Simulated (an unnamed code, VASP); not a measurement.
## Two plane-wave programs on Hf3S5

```
CELL_PARAMETERS angstrom
1.83127 1.05728 15.84518
-1.83127 1.05728 15.84518
0.00000 -2.11457 15.84518
ATOMIC_POSITIONS crystal
Hf 0.30190 0.30190 0.30190
Hf 0.69810 0.69810 0.69810
Hf 0.50000 0.50000 0.50000
S 0.60552 0.60552 0.60552
S 0.39448 0.39448 0.39448
S 0.00000 0.00000 0.00000
S 0.19700 0.19700 0.19700
S 0.80300 0.80300 0.80300
```

Alike in both runs: functional PBE; k mesh 5 × 5 × 5; occupations gaussian, width 0.2 eV; no spin polarisation.

The unnamed code relaxed the structure, and its values are those at the end. VASP's run is a single point on that final structure, the one shown.

|  | VASP | unnamed code |
| --- | --- | --- |
| version | VASP 6.6.1 | unnamed code |
| potentials or method | VASP PAW PBE potentials, release 64 (Hf_pv, S) | scalar-relativistic, plane waves, PAW |
| plane-wave cutoff (eV) | 520 | 420 |
| valence electrons in the cell | 60 | 108 |

The unnamed code gave:

| Quantity | Value |
| --- | --- |
| gap on the k mesh at the Fermi level (eV) | none |
| pressure (GPa) | 0.2 |
| rms of the force components (eV/Å) | 0.011 |

Question: Estimate VASP's values.

Answer: gap on the k mesh at the Fermi level (eV): none; pressure (GPa): -0.4; rms of the force components (eV/Å): 0.037.

A gap of «none» marks a metal or a gap that the smearing closes. VASP's potentials hold 60 valence electrons a cell and the unnamed code's 108, so a difference there can come from the potentials and not from the codes.

The k mesh is coarse, so the values compare programs but aren't converged. Spin-orbit coupling is off throughout.

How long it took:

- unnamed code: 77 s of wall time on 1 thread of an Arm Neoverse V2, started by `dft run input.yaml --threads 1 --pin off --max-ram 2560MiB --backend cpu --events-out ev --progress --plain --runs-dir out`.

Each run was timed once on a host shared with other jobs, which can slow it. The unnamed code's time covers its whole relaxation, of 5 steps. The unnamed code was a development build. These times show the scale of the cost.
